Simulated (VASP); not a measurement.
# Ag (R-3m) in VASP: further runs

The runs below take Ag through relaxation of cell and atoms, single point, with PBEsol, r2SCAN.

Program: VASP 6.6.1. These are calculated values, not measurements. Logs are shortened: lines on timing, memory, paths and dates and some standing lists are left out, and cuts for length are marked.

### 1 The cell of the first run

The structure is trigonal, space group R-3m (No. 166). Conventional cell: a = 2.946 Å, b = 2.946 Å, c = 21.614 Å, α = 90.00°, β = 90.00°, γ = 120.00°. Ag (site symmetry 3m) has 12 Ag at 2.94 to 2.95 Å within 3.9 Å. Within 3.9 Å of Ag (site symmetry -3m) lie 12 Ag at 2.94 to 2.95 Å.

### 2 Relaxation of cell and atoms, PBEsol

File INCAR:

```
  PREC = Accurate
  ENCUT = 600
  EDIFF = 1E-7
  ISMEAR = -1
  SIGMA = 0.05
  LREAL = False
  LASPH = True
  NELM = 80
  ALGO = Fast
  ISIF = 3
  LWAVE = False
  LCHARG = False
  GGA = PS
  IBRION = 2
  NSW = 60
  EDIFFG = -0.01
```

File KPOINTS:

```
regular mesh
0
Gamma
  10 10 10
```

File POSCAR:

```
Ag
1.0
    1.4730471633      0.8504641763      7.2046500000
   -1.4730471633      0.8504641763      7.2046500000
    0.0000000000     -1.7009283525      7.2046500000
Ag
3
Direct
    0.2222810000      0.2222810000      0.2222810000
    0.7777190000      0.7777190000      0.7777190000
    0.0000000000      0.0000000000      0.0000000000
```

Potentials or basis: VASP PAW PBE potentials, release 64 (Ag).

On the command line:

```sh
cat potpaw_PBE.64/Ag/POTCAR > POTCAR
mpirun -np 1 vasp_std > vasp.out
```

OUTCAR:

```text
PREC = Accurate
   ENCUT = 600
   EDIFF = 1E-7
   ISMEAR = -1
   LREAL = False
   LASPH = True
   NELM = 80
   ISIF = 3
   GGA = PS
   IBRION = 2
   NSW = 60
   EDIFFG = -0.01

 ion  position               nearest neighbor table
   1  0.222  0.222  0.222-   3 2.94   3 2.94   3 2.94   2 2.94   2 2.94   2 2.94
   2  0.778  0.778  0.778-   3 2.94   3 2.94   3 2.94   1 2.94   1 2.94   1 2.94
   3  0.000  0.000  0.000-   2 2.94   1 2.94   2 2.94   2 2.94   1 2.94   1 2.94

  LATTYP: Found a trigonal (rhomboedric) cell.
 ALAT       =     7.4027115899
 COS(alpha) =     0.9208079399

  Lattice vectors:

 A1 = (   1.4730471633,   0.8504641763,   7.2046500000)
 A2 = (  -1.4730471633,   0.8504641763,   7.2046500000)
 A3 = (   0.0000000000,  -1.7009283525,   7.2046500000)

Analysis of symmetry for initial positions (statically):
=====================================================================
 Subroutine PRICEL returns:
 Original cell was already a primitive cell.

 Routine SETGRP: Setting up the symmetry group for a
 trigonal (rhombohedral) supercell.

 Subroutine GETGRP returns: Found 12 space group operations
 (whereof 12 operations were pure point group operations)
 out of a pool of 12 trial point group operations.

The static configuration has the point symmetry D_3d.

Analysis of symmetry for dynamics (positions and initial velocities):
=====================================================================
 Subroutine PRICEL returns:
 Original cell was already a primitive cell.

 Routine SETGRP: Setting up the symmetry group for a
 trigonal (rhombohedral) supercell.

 Subroutine GETGRP returns: Found 12 space group operations
 (whereof 12 operations were pure point group operations)
 out of a pool of 12 trial point group operations.

The dynamic configuration has the point symmetry D_3d.

 Subroutine INISYM returns: Found 12 space group operations
 (whereof 12 operations are pure point group operations),
 and found     1 'primitive' translations

----------------------------------------------------------------------------------------

                                     Primitive cell

  volume of cell :      54.1548

  direct lattice vectors                    reciprocal lattice vectors
     1.473047163  0.850464176  7.204650000     0.339432445  0.195971413  0.046266416
    -1.473047163  0.850464176  7.204650000    -0.339432445  0.195971413  0.046266416
     0.000000000 -1.700928353  7.204650000     0.000000000 -0.391942827  0.046266416

  length of vectors
     7.402711590  7.402711590  7.402711590     0.394664111  0.394664111  0.394664111

  position of ions in fractional coordinates (direct lattice)
     0.222281000  0.222281000  0.222281000
     0.777719000  0.777719000  0.777719000
     0.000000000  0.000000000  0.000000000

  ion indices of the primitive-cell ions
   primitive index   ion index
                 1           1
                 2           2
                 3           3

----------------------------------------------------------------------------------------

 KPOINTS: regular mesh

Automatic generation of k-mesh.
 Grid dimensions read from file:
 generate k-points for:   10   10   10

 Generating k-lattice:

  Cartesian coordinates                     Fractional coordinates (reciprocal lattice)
     0.033943244  0.019597141  0.004626642     0.100000000  0.000000000 -0.000000000
    -0.033943244  0.019597141  0.004626642     0.000000000  0.100000000 -0.000000000
     0.000000000 -0.039194283  0.004626642    -0.000000000 -0.000000000  0.100000000

  Length of vectors
     0.039466411  0.039466411  0.039466411

  Shift w.r.t. Gamma in fractional coordinates (k-lattice)
     0.000000000  0.000000000  0.000000000

 Subroutine IBZKPT returns following result:
 ===========================================

 Found    116 irreducible k-points:

 Following reciprocal coordinates:
            Coordinates               Weight
  0.000000  0.000000  0.000000      1.000000
  0.100000 -0.000000 -0.000000      6.000000
  0.200000 -0.000000 -0.000000      6.000000
  0.300000 -0.000000 -0.000000      6.000000
  0.400000 -0.000000 -0.000000      6.000000
  0.500000 -0.000000 -0.000000      3.000000
[... 16 lines left out ...]
  0.300000  0.300000 -0.000000      6.000000
  0.400000  0.300000 -0.000000     12.000000
 [... further k-points ...]
   k-points           NKPTS =    116   k-points in BZ     NKDIM =    116   number of bands    NBANDS=     20
   number of dos      NEDOS =    301   number of ions     NIONS =      3
   total plane-waves  NPLWV = 216000
   dimension x,y,z NGX =    60 NGY =   60 NGZ =   60
   dimension x,y,z NGXF=   120 NGYF=  120 NGZF=  120
   ions per type =               3
   NGX,Y,Z   is equivalent  to a cutoff of  13.47, 13.47, 13.47 a.u.
   NGXF,Y,Z  is equivalent  to a cutoff of  26.95, 26.95, 26.95 a.u.
 SYSTEM =  unknown system
   PREC   = accura    normal or accurate (medium, high low for compatibility)
   ISTART =      0    job   : 0-new  1-cont  2-samecut
   ICHARG =      2    charge: 1-file 2-atom 10-const
   ISPIN  =      1    spin polarized calculation?
   LNONCOLLINEAR =      F non collinear calculations
   LSORBIT =      F    spin-orbit coupling
   LASPH  =      T    aspherical Exc in radial PAW
   ENCUT  =  600.0 eV  44.10 Ry    6.64 a.u.  14.79 14.79 14.79*2*pi/ulx,y,z
   NELM   =     80;   NELMIN=  2; NELMDL= -5     # of ELM steps
   EDIFF  = 0.1E-06   stopping-criterion for ELM
   LREAL  =      F    real-space projection
   EDIFFG = -.1E-01   stopping-criterion for IOM
   NSW    =     60    number of steps for IOM
   IBRION =      2    ionic relax: 0-MD 1-quasi-New 2-CG
   NFREE  =      1    steps in history (QN), initial steepest desc. (CG)
   ISIF   =      3    stress and relaxation
   ISYM   =      2    0-nonsym 1-usesym 2-fastsym
   POTIM  = 0.5000    time-step for ionic-motion
   TEBEG  =    0.0;   TEEND  =   0.0 temperature during run
   PSTRESS=    0.0 pullay stress
   NELECT =      33.0000    total number of electrons
   NUPDOWN=      -1.0000    fix difference up-down
   EMIN   =  10.00;   EMAX   =-10.00  energy-range for DOS
   EFERMI =   0.00;   METHOD = LEGACY
   ISMEAR =    -1;   SIGMA  =   0.05  broadening in eV -4-tet -1-fermi 0-gaus
   EFERMI_NEDOS =   21; number of points for ismear=-14 and -15
   IALGO  =     68    algorithm
   IMIX   =      4    mixing-type and parameters
     AMIX     =   0.40;   BMIX     =  1.00
     AMIX_MAG =   1.60;   BMIX_MAG =  1.00
  volume/ion in A,a.u.               =      18.05       121.82
  Fermi-wavevector in a.u.,A,eV,Ry     =   1.387929  2.622805 26.209536  1.926347
  Thomas-Fermi vector in A             =   2.512103
   LORBIT       =      0    0 simple, 1 ext, 2 COOP (PROOUT), +10 PAW based schemes
   GGA     = PS    functional components
   LHFCALC =     F    Hartree Fock is set to
   AEXX    =    0.0000 exact exchange contribution
   IVDW    =     0    specifies the selected vdW correction
   LEPSILON=     F    determine dielectric tensor
   LRPA    =     F    only Hartree local field effects (RPA)
 conjugate gradient relaxation of ions
 non-spin polarized calculation
 RMM-DIIS sequential band-by-band and
  energy-cutoff  :      600.00
  volume of cell :       54.15
 maximum number of plane-waves:      1826
   NGX = 29   NGY = 29   NGZ = 29

--------------------------------------- Ionic step        1  -------------------------------------------

 number of electron      32.9999996 magnetization

 Free energy of the ion-electron system (eV)
  ---------------------------------------------------
  ext. energy  EPLUGINS =         0.00000000
  ---------------------------------------------------
  free energy    TOTEN  =        -9.79313585 eV

  energy without entropy =       -9.78487592  energy(sigma->0) =       -9.78900589

------------------------ aborting loop because EDIFF is reached ----------------------------------------

  FORCE on cell =-STRESS in cart. coord.  units (eV):
  Direction    XX          YY          ZZ          XY          YZ          ZX
  --------------------------------------------------------------------------------------
  -------------------------------------------------------------------------------------
  Total       -2.4215032     -2.4215032     -2.6025210      0.0000000     -0.0000000      0.0000000
  in kB      -71.6405347    -71.6405347    -76.9959714      0.0000000     -0.0000000      0.0000000
  external PRESSURE =     -73.4256802 kB  Pullay stress =       0.0000000 kB

 VOLUME and BASIS-vectors are now :
 -----------------------------------------------------------------------------
  energy-cutoff  :      600.00
  volume of cell :       54.15
      direct lattice vectors                 reciprocal lattice vectors
     1.473047163  0.850464176  7.204650000     0.339432445  0.195971413  0.046266416
    -1.473047163  0.850464176  7.204650000    -0.339432445  0.195971413  0.046266416
     0.000000000 -1.700928353  7.204650000     0.000000000 -0.391942827  0.046266416
[... 186 lines left out ...]
 POSITION                                       TOTAL-FORCE (eV/Angst)
 -----------------------------------------------------------------------------------
      0.00000      0.00000      4.66806         0.000000      0.000000      0.002845
      0.00000      0.00000     16.33102        -0.000000     -0.000000     -0.002845
      0.00000     -1.65999      6.99969        -0.000000     -0.000000     -0.000000
 -----------------------------------------------------------------------------------
    total drift:                               -0.000000     -0.000000      0.000000

  FREE ENERGIE OF THE ION-ELECTRON SYSTEM (eV)
  ---------------------------------------------------
  free  energy   TOTEN  =        -9.8960488658 eV

  energy  without entropy=       -9.8868144683  energy(sigma->0) =       -9.89143167

--------------------------------------- Ionic step        7  -------------------------------------------

 number of electron      33.0000005 magnetization

 Free energy of the ion-electron system (eV)
  ---------------------------------------------------
  ext. energy  EPLUGINS =         0.00000000
  ---------------------------------------------------
  free energy    TOTEN  =        -9.89611412 eV

  energy without entropy =       -9.88687069  energy(sigma->0) =       -9.89149240

 E-fermi :   8.4549     XC(G=0): -12.5401

 val. band max:        8.4538108076   @ k =   0.4000   0.4000   0.3000
 cond. band min:       8.4556814445   @ k =  -0.3000   0.2000   0.2000
 fundamental gap:      0.0018706369
 Fermi energy:         8.4549491763

 k-point     1 :       0.0000    0.0000    0.0000
  band No.  band energies     occupation
      1       0.5433      2.00000
      2       2.1332      2.00000
      3       2.1456      2.00000
      4       3.6640      2.00000
      5       3.6640      2.00000
      6       3.7202      2.00000
[... 12 lines left out ...]
     19      16.7551      0.00000
     20      16.7829      0.00000
[... 507 lines left out ...]
 k-point    24 :       0.4000    0.3000   -0.0000
  band No.  band energies     occupation
      1       2.3415      2.00000
      2       2.4392      2.00000
      3       2.6273      2.00000
      4       2.8165      2.00000
      5       3.2172      2.00000
      6       3.4676      2.00000
[... 12 lines left out ...]
     19      15.3008      0.00000
     20      15.6198      0.00000

 [... further k-points ...]

------------------------ aborting loop because EDIFF is reached ----------------------------------------

  FORCE on cell =-STRESS in cart. coord.  units (eV):
  Direction    XX          YY          ZZ          XY          YZ          ZX
  --------------------------------------------------------------------------------------
  -------------------------------------------------------------------------------------
  Total        0.0075246      0.0075246     -0.0025771      0.0000000     -0.0000000     -0.0000000
  in kB        0.2408356      0.2408356     -0.0824836      0.0000000     -0.0000000     -0.0000000
  external PRESSURE =       0.1330625 kB  Pullay stress =       0.0000000 kB

 VOLUME and BASIS-vectors are now :
 -----------------------------------------------------------------------------
  energy-cutoff  :      600.00
  volume of cell :       50.06
      direct lattice vectors                 reciprocal lattice vectors
     1.437964644  0.830209274  6.988491540     0.347713695  0.200752596  0.047697465
    -1.437964644  0.830209274  6.988491540    -0.347713695  0.200752596  0.047697465
     0.000000000 -1.660418549  6.988491540     0.000000000 -0.401505191  0.047697465

 POSITION                                       TOTAL-FORCE (eV/Angst)
 -----------------------------------------------------------------------------------
      0.00000      0.00000      4.66082         0.000000      0.000000      0.001287
      0.00000      0.00000     16.30465        -0.000000     -0.000000     -0.001287
      0.00000      1.66042     13.97698         0.000000      0.000000      0.000000
 -----------------------------------------------------------------------------------
    total drift:                                0.000000     -0.000000      0.000000

  FREE ENERGIE OF THE ION-ELECTRON SYSTEM (eV)
  ---------------------------------------------------
  free  energy   TOTEN  =        -9.8961141165 eV

  energy  without entropy=       -9.8868706934  energy(sigma->0) =       -9.89149240

 reached required accuracy - stopping structural energy minimisation
```

It took 57 min on 1 thread of Intel Xeon Platinum 8259CL at 2.50GHz (Skylake/Cascade Lake), shared host; peak memory 0.59 GiB.

What came out:

```yaml
Free_energy: -9.8961 eV
Relaxed_volume: 16.69 Å³/atom
Relaxed_cell: a = 7.183 Å, b = 7.183 Å, c = 7.183 Å, α = 23.10°, β = 23.10°, γ = 23.10°
Space_group_after_relaxing_to_0.1_Å: R-3m (No. 166)
Energy_gained_by_relaxing: 34.3 meV/atom
Ionic_steps: 7
Pressure_after_relaxing: 0.0 GPa
Band_gap_on_the_k_mesh: zero (an odd number of electrons rules out a gap without spin polarisation)
```

The path:
```csv
step,energy change (eV),largest force (eV/Å),pressure (GPa),volume (Å³)
1,0.0000,0.0021,-7.34,54.15
2,-0.0664,0.0092,5.77,47.93
3,-0.1028,0.0053,-0.01,50.07
4,-0.1027,0.0053,0.14,49.99
5,-0.1029,0.0034,-0.07,50.09
6,-0.1029,0.0028,-0.13,50.11
7,-0.1030,0.0013,0.01,50.06
```

Final structure:
```
Ag
1.0
     1.43796    0.83021    6.98849
    -1.43796    0.83021    6.98849
     0.00000   -1.66042    6.98849
Ag
3
Direct
  0.22231 0.22231 0.22231
  0.77769 0.77769 0.77769
  0.00000 0.00000 0.00000
```

Caveat: the PAW data sets were made with another functional, which shifts forces and pressure a little.

[end of part 1 of 3]

The gap in the log of VASP goes by the Fermi energy; the results here count the filled bands.